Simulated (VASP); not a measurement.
# Bi2Te3 (R-3m) in VASP: single point with PBEsol

Aim: the single point of Bi2Te3 with PBEsol.

Everything below comes from runs of VASP 6.6.1. Logs are shortened: lines on timing, memory, paths and dates and some standing lists are left out, and cuts for length are marked.

### Step 1. The cell of the first run

Symmetry: R-3m, No. 166, trigonal system. Conventional cell: a = 4.382 Å, b = 4.382 Å, c = 30.294 Å, α = 90.00°, β = 90.00°, γ = 120.00°. Bi (site symmetry 3m) has 6 Te at 3.06 to 3.23 Å within 4.0 Å. Within 4.6 Å of Te (site symmetry -3m) lie 6 Bi at 3.23 Å and 12 Te at 4.38 to 4.51 Å. Within 4.0 Å of Te (site symmetry 3m) lie 3 Bi at 3.06 Å and 3 Te at 3.64 Å.

### Step 2. Single point, PBEsol

INCAR reads:

```
  ALGO = Normal
  EDIFF = 1E-6
  ENCUT = 500
  GGA = PS
  GGA_COMPAT = F
  ISIF = 2
  ISMEAR = 0
  KPAR = 8
  LASPH = T
  LCHARG = F
  LREAL = F
  LWAVE = F
  NBANDS = 32
  NELM = 120
  PREC = Accurate
  SIGMA = 0.01
```

KPOINTS reads:

```
k-points
0
Gamma
  9 9 9
```

POSCAR reads:

```
Bi2Te3
1.0
    2.1911535749      1.2650631063     10.0979874700
   -2.1911535749      1.2650631063     10.0979874700
    0.0000000000     -2.5301262126     10.0979874700
Bi Te
2 3
Direct
    0.3998739474      0.3998739474      0.3998739474
    0.6001260526      0.6001260526      0.6001260526
    0.0000000000      0.0000000000      0.0000000000
    0.2099472617      0.2099472617      0.2099472617
    0.7900527383      0.7900527383      0.7900527383
```

Potentials or basis: VASP PAW PBE potentials, release 64 (Bi_d, Te).

Started as:

```sh
> cat potpaw_PBE.64/Bi_d/POTCAR potpaw_PBE.64/Te/POTCAR > POTCAR
> mpirun -np 8 vasp_std > vasp.out
```

OUTCAR:

```text
EDIFF = 1E-6
   ENCUT = 500
   GGA = PS
   ISIF = 2
   ISMEAR = 0
   LASPH = T
   LREAL = F
   NELM = 120
   PREC = Accurate

 ion  position               nearest neighbor table
   1  0.400  0.400  0.400-   5 3.06   5 3.06   5 3.06   3 3.23   3 3.23   3 3.23
   2  0.600  0.600  0.600-   4 3.06   4 3.06   4 3.06   3 3.23   3 3.23   3 3.23
   3  0.000  0.000  0.000-   2 3.23   1 3.23   2 3.23   2 3.23   1 3.23   1 3.23
   4  0.210  0.210  0.210-   2 3.06   2 3.06   2 3.06   5 3.64   5 3.64   5 3.64
   5  0.790  0.790  0.790-   1 3.06   1 3.06   1 3.06   4 3.64   4 3.64   4 3.64

  LATTYP: Found a trigonal (rhomboedric) cell.
 ALAT       =    10.4101339855
 COS(alpha) =     0.9113940283

  Lattice vectors:

 A1 = (   2.1911535749,   1.2650631063,  10.0979874700)
 A2 = (  -2.1911535749,   1.2650631063,  10.0979874700)
 A3 = (   0.0000000000,  -2.5301262126,  10.0979874700)

Analysis of symmetry for initial positions (statically):
=====================================================================
 Subroutine PRICEL returns:
 Original cell was already a primitive cell.

 Routine SETGRP: Setting up the symmetry group for a
 trigonal (rhombohedral) supercell.

 Subroutine GETGRP returns: Found 12 space group operations
 (whereof 12 operations were pure point group operations)
 out of a pool of 12 trial point group operations.

The static configuration has the point symmetry D_3d.

Analysis of symmetry for dynamics (positions and initial velocities):
=====================================================================
 Subroutine PRICEL returns:
 Original cell was already a primitive cell.

 Routine SETGRP: Setting up the symmetry group for a
 trigonal (rhombohedral) supercell.

 Subroutine GETGRP returns: Found 12 space group operations
 (whereof 12 operations were pure point group operations)
 out of a pool of 12 trial point group operations.

The dynamic configuration has the point symmetry D_3d.

 Subroutine INISYM returns: Found 12 space group operations
 (whereof 12 operations are pure point group operations),
 and found     1 'primitive' translations

----------------------------------------------------------------------------------------

                                     Primitive cell

  volume of cell :     167.9465

  direct lattice vectors                    reciprocal lattice vectors
     2.191153575  1.265063106 10.097987470     0.228190304  0.131745733  0.033009878
    -2.191153575  1.265063106 10.097987470    -0.228190304  0.131745733  0.033009878
     0.000000000 -2.530126213 10.097987470     0.000000000 -0.263491467  0.033009878

[... 88 lines left out ...]
   NELM   =    120;   NELMIN=  2; NELMDL= -5     # of ELM steps
   EDIFF  = 0.1E-05   stopping-criterion for ELM
   LREAL  =      F    real-space projection
   EDIFFG = 0.1E-04   stopping-criterion for IOM
   NSW    =      0    number of steps for IOM
   IBRION =     -1    ionic relax: 0-MD 1-quasi-New 2-CG
   NFREE  =      0    steps in history (QN), initial steepest desc. (CG)
   ISIF   =      2    stress and relaxation
   ISYM   =      2    0-nonsym 1-usesym 2-fastsym
   POTIM  = 0.5000    time-step for ionic-motion
   TEBEG  =    0.0;   TEEND  =   0.0 temperature during run
   PSTRESS=    0.0 pullay stress
   NELECT =      48.0000    total number of electrons
   NUPDOWN=      -1.0000    fix difference up-down
   EMIN   =  10.00;   EMAX   =-10.00  energy-range for DOS
   EFERMI =   0.00;   METHOD = LEGACY
   ISMEAR =     0;   SIGMA  =   0.01  broadening in eV -4-tet -1-fermi 0-gaus
   EFERMI_NEDOS =   21; number of points for ismear=-14 and -15
   IALGO  =     38    algorithm
   IMIX   =      4    mixing-type and parameters
     AMIX     =   0.40;   BMIX     =  1.00
     AMIX_MAG =   1.60;   BMIX_MAG =  1.00
  volume/ion in A,a.u.               =      33.59       226.67
  Fermi-wavevector in a.u.,A,eV,Ry     =   1.078363  2.037810 15.821756  1.162866
  Thomas-Fermi vector in A             =   2.214299
   LORBIT       =      0    0 simple, 1 ext, 2 COOP (PROOUT), +10 PAW based schemes
   GGA     = PS    functional components
   LHFCALC =     F    Hartree Fock is set to
   AEXX    =    0.0000 exact exchange contribution
   IVDW    =     0    specifies the selected vdW correction
   LEPSILON=     F    determine dielectric tensor
   LRPA    =     F    only Hartree local field effects (RPA)
 non-spin polarized calculation
 Gauss-broadening in eV      SIGMA  =   0.01
  energy-cutoff  :      500.00
  volume of cell :      167.95
 maximum number of plane-waves:      4286
 NGX is ok and might be reduce to    80

 number of electron      48.0000007 magnetization

 Free energy of the ion-electron system (eV)
  ---------------------------------------------------
  ext. energy  EPLUGINS =         0.00000000
  ---------------------------------------------------
  free energy    TOTEN  =       -20.29714473 eV

  energy without entropy =      -20.29714473  energy(sigma->0) =      -20.29714473

 E-fermi :   6.2631     XC(G=0):  -9.5257

 val. band max:        6.1601128049   @ k =   0.0000   0.0000   0.0000
 cond. band min:       6.3615057581   @ k =   0.0000   0.0000   0.0000
 fundamental gap:      0.2013929532
 Fermi energy:         6.2631119330

 k-point     1 :       0.0000    0.0000    0.0000
  band No.  band energies     occupation
      1     -16.9519      2.00000
      2     -16.9519      2.00000
      3     -16.9502      2.00000
      4     -16.9502      2.00000
      5     -16.9427      2.00000
      6     -16.9413      2.00000
[... 829 lines left out ...]
     31      11.0631      0.00000
     32      11.7609      0.00000

 [... further k-points ...]
[... 5 lines left out ...]
  --------------------------------------------------------------------------------------
  -------------------------------------------------------------------------------------
  Total        0.0069437      0.0069437      0.0181347      0.0000000      0.0000000      0.0000000
  in kB        0.0662414      0.0662414      0.1730014      0.0000000      0.0000000      0.0000000
  external PRESSURE =       0.1018281 kB  Pullay stress =       0.0000000 kB

 VOLUME and BASIS-vectors are now :
 -----------------------------------------------------------------------------
  energy-cutoff  :      500.00
  volume of cell :      167.95
      direct lattice vectors                 reciprocal lattice vectors
     2.191153575  1.265063106 10.097987470     0.228190304  0.131745733  0.033009878
    -2.191153575  1.265063106 10.097987470    -0.228190304  0.131745733  0.033009878
     0.000000000 -2.530126213 10.097987470     0.000000000 -0.263491467  0.033009878

 POSITION                                       TOTAL-FORCE (eV/Angst)
 -----------------------------------------------------------------------------------
      0.00000      0.00000     12.11377         0.000000      0.000000     -0.012195
      0.00000      0.00000     18.18020         0.000000      0.000000      0.012195
      0.00000      0.00000      0.00000         0.000000     -0.000000      0.000000
      0.00000      0.00000      6.36013         0.000000      0.000000     -0.018288
      0.00000      0.00000     23.93383         0.000000     -0.000000      0.018288
 -----------------------------------------------------------------------------------
    total drift:                                0.000000      0.000000     -0.000000

  FREE ENERGIE OF THE ION-ELECTRON SYSTEM (eV)
  ---------------------------------------------------
  free  energy   TOTEN  =       -20.2971447302 eV

  energy  without entropy=      -20.2971447302  energy(sigma->0) =      -20.29714473
```

OSZICAR:

```text
N       E                     dE             d eps       ncg     rms          rms(c)
DAV:   1     0.428025312207E+03    0.42803E+03   -0.21162E+04  5440   0.141E+03
DAV:   2     0.247618222511E+02   -0.40326E+03   -0.38662E+03  5736   0.373E+02
DAV:   3    -0.186893808238E+02   -0.43451E+02   -0.41558E+02  7064   0.134E+02
DAV:   4    -0.204801342979E+02   -0.17908E+01   -0.17844E+01  6080   0.295E+01
DAV:   5    -0.205638026337E+02   -0.83668E-01   -0.83658E-01  8048   0.629E+00    0.790E+00
DAV:   6    -0.202991418752E+02    0.26466E+00   -0.32088E-01  7304   0.454E+00    0.569E+00
DAV:   7    -0.202994926115E+02   -0.35074E-03   -0.20287E-01  6920   0.205E+00    0.956E-01
DAV:   8    -0.202975137055E+02    0.19789E-02   -0.27932E-02  6200   0.100E+00    0.516E-01
DAV:   9    -0.202970349835E+02    0.47872E-03   -0.30446E-03  6648   0.371E-01    0.328E-01
DAV:  10    -0.202971422606E+02   -0.10728E-03   -0.76147E-04  5920   0.147E-01    0.612E-02
DAV:  11    -0.202971428469E+02   -0.58634E-06   -0.45535E-05  6520   0.465E-02    0.278E-02
DAV:  12    -0.202971455371E+02   -0.26902E-05   -0.21453E-05  6024   0.190E-02    0.199E-02
DAV:  13    -0.202971447302E+02    0.80688E-06   -0.16820E-06  4528   0.722E-03
   1 F= -.20297145E+02 E0= -.20297145E+02  d E =-.696935E-47
```

stdout:

```text
POSCAR found type information on POSCAR BiTe
 POSCAR found :  2 types and       5 ions
 scaLAPACK will be used
 -----------------------------------------------------------------------------
|                                                                             |
|           W    W    AA    RRRRR   N    N  II  N    N   GGGG   !!!           |
[... 21 lines left out ...]
|                                                                             |
 -----------------------------------------------------------------------------

 LDA part: xc-table for (Slater+PW92), standard interpolation
 POSCAR, INCAR and KPOINTS ok, starting setup
 FFT: planning ... GRIDC
 FFT: planning ... GRID_SOFT
 FFT: planning ... GRID
 WAVECAR not read
 entering main loop
```

It took 7.8 min on 8 MPI ranks of Intel Xeon Platinum 8488C (Sapphire Rapids), shared host; peak memory 1.2 GiB.

Results:

- Free energy: -20.2971 eV
- Pressure: 0.0 GPa
- Largest force: 0.018 eV/Å
- Band gap on the k mesh: 0.20 eV

Forces in eV/Å, atoms in the order of the input:
```
Bi   0.000  0.000 -0.012
Bi   0.000  0.000  0.012
Te   0.000  0.000  0.000
Te   0.000  0.000 -0.018
Te   0.000  0.000  0.018
```

Levels at points of the mesh, in eV from the valence-band top:
| k point | band 21 | band 22 | band 23 | band 24 | band 25 | band 26 | band 27 | band 28 |
| --- | --- | --- | --- | --- | --- | --- | --- | --- |
| (0.00, 0.00, 0.00) | -1.74 | -0.89 | -0.89 | 0.00 | 0.20 | 0.63 | 0.63 | 1.91 |

Caveat: the PAW data sets were made with another functional, which shifts forces and pressure a little; spin-orbit coupling is left out, which moves the levels of the heavy elements. A k mesh can miss the band edges.
